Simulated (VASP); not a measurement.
# Ag7Sn5 in VASP: notebook, part 2 of 2

VASP 6.6.1.

## (4) Single point, PBE

Contents of INCAR:

```
ALGO = Normal ; EDIFF = 1E-6
ENCUT = 400 ; GGA = PE
GGA_COMPAT = F ; ISIF = 2
ISMEAR = -1 ; ISYM = -1
LASPH = T ; LCHARG = F
LREAL = Auto ; LWAVE = F
NBANDS = 165 ; NELM = 120
PREC = Accurate ; SIGMA = 0.1163
```

Contents of KPOINTS:

```
explicit points
1
Reciprocal
  0.25000000   0.25000000   0.25000000 1
```

Contents of POSCAR:

```
Ag7Sn5
1.0
    8.3282380000     -0.0906800000      0.1941310000
   -0.0906800000      8.2169270000     -0.2378250000
    0.1941310000     -0.2378250000      8.2945030000
Ag Sn
14 10
Direct
    0.9452377676      0.7819970094      0.9791913374
    0.7076134514      0.6856505016      0.1758634753
    0.7473696412      0.8756966972      0.4967827429
    0.2377436217      0.9784299811      0.9961910561
    0.3185654847      0.8507062436      0.5557219976
    0.1799802686      0.5396475714      0.7621952677
    0.4143852271      0.2161105088      0.2370054557
    0.0588283262      0.8197526818      0.3218181101
    0.8302115975      0.5521836950      0.7728814227
    0.7056863750      0.0246374128      0.0335548484
    0.5645048149      0.5970051577      0.4754777794
    0.8354603656      0.3587685412      0.0321554374
    0.1493217486      0.2419260266      0.8664396260
    1.0264557570      0.8762633584      0.6459541278
    0.4532862940      0.3971323037      0.9376648690
    0.8580976587      0.1345880699      0.7263956685
    0.1383002508      0.4377996270      0.1813119279
    0.3988423152      0.3380733708      0.5987645844
    0.4954373632      0.0949890119      0.7841165421
    0.0797685608      0.2102755743      0.4474619200
    0.8787756380      0.5755004869      0.4667091940
    0.3928778927      0.7862439542      0.1755618981
    0.7179464159      0.2419677321      0.3852656778
    0.5561213436      0.7394845112      0.7601184196
```

Launch:

```sh
cat potpaw_PBE.64/Ag/POTCAR potpaw_PBE.64/Sn_d/POTCAR > POTCAR
mpirun -np 1 vasp_std > vasp.out
```

Run time: 78 s. Hardware: 1 thread of Intel Xeon 6975P-C (Granite Rapids), shared host; peak memory 0.38 GiB.

It converged, with:

| Item | Value |
| --- | --- |
| Free energy | -69.6595 eV |
| Pressure | 3.6 GPa |
| Largest force | 2.621 eV/Å |

Forces in eV/Å, atoms in the order of the input:
```
Ag   0.792  0.486 -0.027
Ag   0.041 -0.230  0.086
Ag  -0.558  1.233 -0.570
Ag  -0.313 -0.270 -0.011
Ag   1.218 -0.261 -0.658
Ag  -0.258  1.439 -0.090
Ag  -0.216 -0.103 -0.177
Ag   0.493  0.301 -0.845
Ag  -0.173 -0.717  0.911
Ag  -0.107 -0.047  0.580
Ag  -1.368 -0.667 -1.604
Ag  -0.013  0.099  0.203
Ag  -0.850 -0.033  0.072
Ag   0.008 -0.676  1.324
Sn   1.099  1.615  1.748
Sn  -0.793  0.968  0.507
Sn  -0.089  0.541 -0.444
Sn  -0.898  0.244 -1.637
Sn   0.202 -1.926  0.003
Sn   1.140 -0.473 -0.041
Sn   1.468 -1.185 -1.383
Sn  -0.106 -0.512  0.445
Sn   0.022  0.024 -0.369
Sn  -0.742  0.153  1.979
```

Stress tensor (GPa, compression positive):
```
 3.49 -1.67 -0.73
-1.67  3.51 -1.18
-0.73 -1.18  3.81
```

Levels at points of the mesh, in eV from the Fermi level:
```tsv
k point	band 145	band 146	band 147	band 148	band 149	band 150
(0.25, 0.25, 0.25)	-0.44	-0.29	-0.08	0.12	0.23	0.40
```

Caveat: the atoms stand as in a frame of molecular dynamics; spin-orbit coupling is left out, which moves the levels of the heavy elements.

## (5) Single point, PBE

Contents of INCAR:

```
PREC = Accurate ; ENCUT = 400
EDIFF = 1E-6 ; ISMEAR = -1
SIGMA = 0.1163 ; LREAL = Auto
LASPH = True ; NELM = 120
ALGO = Normal ; ISIF = 2
LWAVE = False ; LCHARG = False
GGA = PE ; ISYM = -1
NBANDS = 165 ; GGA_COMPAT = False
```

KPOINTS is that of step 4.

Contents of POSCAR:

```
Ag7Sn5
1.0
    8.3282380000     -0.0906800000      0.1941310000
   -0.0906800000      8.2169270000     -0.2378250000
    0.1941310000     -0.2378250000      8.2945030000
Ag Sn
14 10
Direct
    0.9800925067      0.7886595622      0.9740071975
    0.7133498088      0.7408887213      0.1560894665
    0.7619868984      0.8714882327      0.5189707461
    0.2345988760      0.9617740319      1.0206478911
    0.3646808411      0.8832692943      0.5269381015
    0.1646649976      0.5758353423      0.7444429714
    0.3913969485      0.2113992240      0.2311158052
    0.0994132251      0.8106568418      0.3101326595
    0.8387634052      0.4904734215      0.7709838507
    0.7514940024      0.0075485895      0.0327078019
    0.5657610509      0.5864864388      0.4272471031
    0.7838645637      0.4460317420      0.0927338368
    0.1294531280      0.2452012973      0.8962318940
    1.0499727733      0.8456383202      0.6957587054
    0.4590316765      0.4166237716      0.9393677078
    0.8660663283      0.1518910922      0.7554845874
    0.1179116351      0.4544584957      0.1472723909
    0.4254655148      0.3653752110      0.5925542873
    0.5012780058      0.0696100437      0.7847314550
    0.1260666763      0.2087581680      0.4055246543
    0.9201908466      0.5776030727      0.4376048669
    0.3928297101      0.7563837503      0.2341901065
    0.7352884736      0.2300637752      0.4000895088
    0.5134389665      0.7319920282      0.8216983687
```

Launch:

```sh
cat potpaw_PBE.64/Ag/POTCAR potpaw_PBE.64/Sn_d/POTCAR > POTCAR
mpirun -np 1 vasp_std > vasp.out
```

Run time: 79 s. Hardware: 1 thread of Intel Xeon 6975P-C (Granite Rapids), shared host; peak memory 0.38 GiB.

The run converged. Its results:

* Free energy: -69.3669 eV
* Pressure: 3.9 GPa
* Largest force: 3.263 eV/Å

Forces in eV/Å, atoms in the order of the input:
```
Ag  -0.767 -1.611  1.636
Ag  -0.339 -0.169  1.418
Ag  -0.170  0.455  0.057
Ag   1.034  0.585  0.087
Ag  -0.156  0.151  0.926
Ag   1.137 -1.410  0.241
Ag   1.096  0.038 -0.785
Ag  -1.175  1.097  0.171
Ag  -0.398  0.430 -0.260
Ag  -0.441  1.997 -0.303
Ag   0.838  0.313 -0.108
Ag   0.013 -1.514  0.039
Ag   0.652 -0.154 -0.454
Ag   0.020  2.119 -2.482
Sn   0.669 -0.518  0.641
Sn  -0.765 -0.393 -1.060
Sn   0.430  0.974  0.257
Sn  -1.441 -0.739  0.156
Sn   0.024  0.835  0.462
Sn  -0.661 -0.486  1.175
Sn  -0.722 -1.092  0.530
Sn   0.443 -0.321 -1.926
Sn   0.346 -0.158 -0.173
Sn   0.332 -0.428 -0.242
```

Stress tensor (GPa, compression positive):
```
 3.35 -0.81 -1.87
-0.81  5.13 -2.17
-1.87 -2.17  3.12
```

Levels at points of the mesh, in eV from the Fermi level:
```
           k point  band 145  band 146  band 147  band 148  band 149  band 150
(0.25, 0.25, 0.25)     -0.52     -0.34     -0.07      0.09      0.27      0.41
```

Caveat: the atoms stand as in a frame of molecular dynamics; spin-orbit coupling is left out, which moves the levels of the heavy elements.

## (6) Single point, PBE

Contents of INCAR:

```
  ALGO = Normal
  EDIFF = 1E-6
  ENCUT = 400
  GGA = PE
  GGA_COMPAT = False
  ISIF = 2
  ISMEAR = -1
  ISYM = -1
  LASPH = True
  LCHARG = False
  LREAL = Auto
  LWAVE = False
  NBANDS = 165
  NELM = 120
  PREC = Accurate
  SIGMA = 0.1163
```

KPOINTS is that of step 5.

Contents of POSCAR:

```
Ag7Sn5
1.0
    8.3282380000     -0.0906800000      0.1941310000
   -0.0906800000      8.2169270000     -0.2378250000
    0.1941310000     -0.2378250000      8.2945030000
Ag Sn
14 10
Direct
    0.9681634049      0.7164887818      0.9950339899
    0.7024605180      0.7740937596      0.1980901671
    0.7362443510      0.8811656980      0.5401348797
    0.2709866989      0.9875443961      1.0554615300
    0.4165103782      0.9282633746      0.5355165537
    0.1934069521      0.5584812230      0.7528573456
    0.4306336839      0.2288171175      0.2023701822
    0.0883385728      0.8642724524      0.3175616840
    0.8542285375      0.4854606524      0.7326702323
    0.7413243217      0.0446242826      0.0315155396
    0.5965251565      0.6008838337      0.4251390557
    0.7584156292      0.4330526920      0.1234236424
    0.1471646759      0.2676724092      0.9050594068
    1.0373073031      0.8722190838      0.6762893448
    0.4901373737      0.4017275840      0.9658218225
    0.8448376190      0.1374566950      0.7373310332
    0.1161850938      0.5293587095      0.1441404755
    0.3997765614      0.3489456165      0.5711969684
    0.4995899182      0.0867483193      0.8115117963
    0.1422453705      0.1762489976      0.4122162813
    0.9312123144      0.5688759394      0.4437873785
    0.3736702448      0.7048336737      0.2003213562
    0.7714011136      0.2467835655      0.4037081465
    0.4890882545      0.7284813503      0.8749313714
```

Potentials or basis: VASP PAW PBE potentials, release 64 (Ag, Sn_d).

Launch:

```sh
cat potpaw_PBE.64/Ag/POTCAR potpaw_PBE.64/Sn_d/POTCAR > POTCAR
mpirun -np 1 vasp_std > vasp.out
```

OUTCAR:

```text
EDIFF = 1E-6
   ENCUT = 400
   GGA = PE
   ISIF = 2
   ISMEAR = -1
   ISYM = -1
   LASPH = True
   LREAL = Auto
   NELM = 120
   PREC = Accurate

 ion  position               nearest neighbor table
   1  0.968  0.716  0.995-  17 2.42   2 2.75   6 2.95   9 2.98  14 3.03   8 3.08  12 3.09  10 3.32
                             4 3.36
   2  0.702  0.774  0.198-  11 2.54  10 2.69   1 2.75  22 2.78  12 2.88   3 2.95  24 3.29  21 3.40
                             8 3.46
   3  0.736  0.881  0.540-  11 2.70   5 2.70  16 2.76  14 2.80   2 2.95  21 3.11  23 3.27  19 3.33
                             8 3.39  24 3.65
   4  0.271  0.988  0.055-   7 2.64   8 2.82  22 2.84  19 2.85  13 2.91  24 3.10   1 3.36  20 3.40
[... 37 lines left out ...]
  23  0.771  0.247  0.404-  12 2.87  21 2.95  16 3.05  20 3.16   3 3.27  11 3.28   7 3.36   9 3.36
                            18 3.44  10 3.44
  24  0.489  0.728  0.875-  15 2.83  22 2.84   6 2.99  19 3.02   4 3.10   2 3.29   5 3.43  10 3.53
                             3 3.65

IMPORTANT INFORMATION: All symmetrisations will be switched off!
NOSYMM: (Re-)initialisation of all symmetry stuff for point group C_1.

----------------------------------------------------------------------------------------

[... 154 lines left out ...]
      4     -14.6666      2.00000
      5     -14.6534      2.00000
      6     -14.6327      2.00000
[... 151 lines left out ...]
    158       9.3935      0.00000
    159       9.5994      0.00000
 [bands above 159 left out]

------------------------ aborting loop because EDIFF is reached ----------------------------------------

  FORCE on cell =-STRESS in cart. coord.  units (eV):
  Direction    XX          YY          ZZ          XY          YZ          ZX
  --------------------------------------------------------------------------------------
  -------------------------------------------------------------------------------------
  Total       13.9259682     18.7787225     11.8221983      1.1688415     -6.9370388      0.4779983
  in kB       39.3664870     53.0844478     33.4194656      3.3041282    -19.6099002      1.3512248
  external PRESSURE =      41.9568001 kB  Pullay stress =       0.0000000 kB

 VOLUME and BASIS-vectors are now :
 -----------------------------------------------------------------------------
  energy-cutoff  :      400.00
  volume of cell :      566.77
      direct lattice vectors                 reciprocal lattice vectors
     8.328238000 -0.090680000  0.194131000     0.120151698  0.001245606 -0.002776409
    -0.090680000  8.216927000 -0.237825000     0.001245606  0.121813991  0.003463571
     0.194131000 -0.237825000  8.294503000    -0.002776409  0.003463571  0.120726065

 POSITION                                       TOTAL-FORCE (eV/Angst)
 -----------------------------------------------------------------------------------
      8.19129      5.56290      8.27086        -1.468341      2.161162     -1.935891
      5.81852      6.24986      1.59533         0.624190      0.756433     -0.465555
      6.15657      7.04525      4.41352         0.349316      0.020147     -0.183830
      2.17806      8.07682      0.27777        -0.689677     -0.295462     -0.352139
      3.48858      7.46234      4.30194        -0.933230     -0.503355     -0.757616
      1.70625      4.39241      6.14930        -0.107967      0.493063     -0.134430
[... 16 lines left out ...]
      6.48041      1.86184      3.43962        -0.207364     -0.444349     -0.020896
      4.17704      5.73345      7.17882         0.883095      0.464656     -1.306043
 -----------------------------------------------------------------------------------
    total drift:                               -0.001402      0.002091      0.005246

  FREE ENERGIE OF THE ION-ELECTRON SYSTEM (eV)
  ---------------------------------------------------
  free  energy   TOTEN  =       -69.3511349372 eV

  energy  without entropy=      -68.9046096515  energy(sigma->0) =      -69.12787229
```

It took 72 s on 1 thread of Intel Xeon 6975P-C (Granite Rapids), shared host; peak memory 0.39 GiB.

What came out:

- Free energy: -69.3511 eV
- Pressure: 4.2 GPa
- Largest force: 3.602 eV/Å

Forces in eV/Å, atoms in the order of the input:
```
Ag  -1.468  2.161 -1.936
Ag   0.624  0.756 -0.466
Ag   0.349  0.020 -0.184
Ag  -0.690 -0.295 -0.352
Ag  -0.933 -0.503 -0.758
Ag  -0.108  0.493 -0.134
Ag   0.314 -0.415  1.655
Ag  -0.480 -0.281  0.347
Ag  -0.462 -0.258  1.248
Ag   0.161  0.039  0.628
Ag  -1.057 -1.177  0.844
Ag   0.695 -0.094  0.127
Ag  -0.231 -0.451  0.078
Ag   0.630 -0.268  0.147
Sn  -0.047  0.786 -1.817
Sn   0.945  0.820 -0.154
Sn  -0.160 -3.525  0.725
Sn   0.237  0.360  0.380
Sn  -0.619 -0.503  0.136
Sn  -0.214  0.095 -0.203
Sn   0.442  0.673 -0.749
Sn   1.397  1.547  1.764
Sn  -0.207 -0.444 -0.021
Sn   0.883  0.465 -1.306
```

Caveat: the atoms stand as in a frame of molecular dynamics; spin-orbit coupling is left out, which moves the levels of the heavy elements.

## (7) Overview

| cell | cutoff (eV) | smearing | mended | pressure (GPa) | largest force (eV/Å) |
| --- | --- | --- | --- | --- | --- |
| as given, atomic positions A | 520 | fermi-dirac 0.05 eV | - | 1.3 | 1.33 |
| as given, atomic positions B | 520 | fermi-dirac 0.05 eV | - | 1.0 | 1.22 |
| as given, atomic positions C | 400 | fermi-dirac 0.1163 eV | yes | 3.6 | 2.62 |
| as given, atomic positions D | 400 | fermi-dirac 0.1163 eV | yes | 3.9 | 3.26 |
| as given, atomic positions E | 400 | fermi-dirac 0.1163 eV | yes | 4.2 | 3.60 |

Alike in all rows: task single point; level PBE; potentials or basis VASP PAW PBE potentials, release 64 (Ag, Sn_d); no spin polarisation; k mesh 1 × 1 × 1, shifted.

Caveats: some runs use coarse meshes; the atoms stand as in a frame of molecular dynamics; spin-orbit coupling is left out, which moves the levels of the heavy elements.

Absolute energies hang on the potentials; compare differences alone.
